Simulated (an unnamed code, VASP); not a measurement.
# One calculation of WSe2, two programs

```
CELL_PARAMETERS angstrom
3.32020 0.00000 0.00000
-1.66010 2.87537 0.00000
0.00000 0.00000 30.59208
ATOMIC_POSITIONS crystal
W 0.33333 0.66667 0.29419
Se 0.66667 0.33333 0.34906
Se 0.66667 0.33333 0.23932
```

Alike in both runs: functional PBE; k mesh 6 × 6 × 1; occupations gaussian, width 0.1 eV; no spin polarisation.

The unnamed code relaxed the structure, and its values are those at the end. VASP's run is a single point on that final structure, the one shown.

|  | VASP | unnamed code |
| --- | --- | --- |
| version | VASP 6.6.1 | unnamed code |
| potentials or method | VASP PAW PBE potentials, release 64 (W_sv, Se), cutoff 400 eV | scalar-relativistic, plane waves, PAW |
| valence electrons in the cell | 26 | 46 |

```tsv
	VASP	unnamed code	unnamed code less VASP
gap on the k mesh at the Fermi level (eV)	1.55	1.55	+0.003
least direct gap on the mesh (eV)	1.55	1.55	+0.003
rms of the force components (eV/Å)	0.020	0.001	-0.0187
```

With one functional, cell and mesh, what is left measures potentials, basis and numerics. VASP's potentials hold 26 valence electrons a cell and the unnamed code's 46, so a difference there can come from the potentials and not from the codes. The unnamed code's warnings: slab cell height set.

Spin-orbit coupling is off throughout.

Time and hardware:

- unnamed code: 8.2 s of wall time on 4 threads of an Intel Xeon 6975P-C (Granite Rapids), started by `dft run input.yaml --threads 4 --pin off --max-ram 11264MiB --backend cpu --events-out ev --progress --plain --runs-dir out`.

Each run was timed once on a host shared with other jobs, which can slow it. The unnamed code's time covers its whole relaxation, of 7 steps. The unnamed code was a development build.
